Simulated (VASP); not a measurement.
K, 1 atom in the cell. Symmetry: Im-3m, No. 229, cubic system. The conventional cell has a = 5.059 Å, b = 5.059 Å, c = 5.059 Å, α = 90.00°, β = 90.00°, γ = 90.00°. Within 5.7 Å of K (site symmetry m-3m) lie 14 K at 4.38 to 5.06 Å. 

```yaml
Program: VASP 6.6.1
Task: single point
Functional: LDA
Potentials_or_basis: VASP PAW LDA potentials, release 64 (K_sv)
Cutoff: 500 eV
k_mesh: 6 × 6 × 6
Occupations: fermi-dirac, width 0.02 eV
Spin: no spin polarisation
Dipole_correction: no
Further_INCAR_settings: ALGO = Normal; EDIFF = 1e-06; NBANDS = 10
```

Potentials or basis: VASP PAW LDA potentials, release 64 (K_sv).

Command:

```console
$ cat potpaw_LDA.64/K_sv/POTCAR > POTCAR
$ mpirun -np 1 vasp_std > vasp.out
```

Hardware: 1 thread of Intel(R) Xeon(R) Processor (Emerald Rapids), with other jobs on the host.

Question: Estimate the wall time of this run.

Answer: It took 5 s on 1 thread of Intel(R) Xeon(R) Processor (Emerald Rapids), on a shared host, peak memory 0.15 GiB. Counts: scf iterations 10, k points 16.
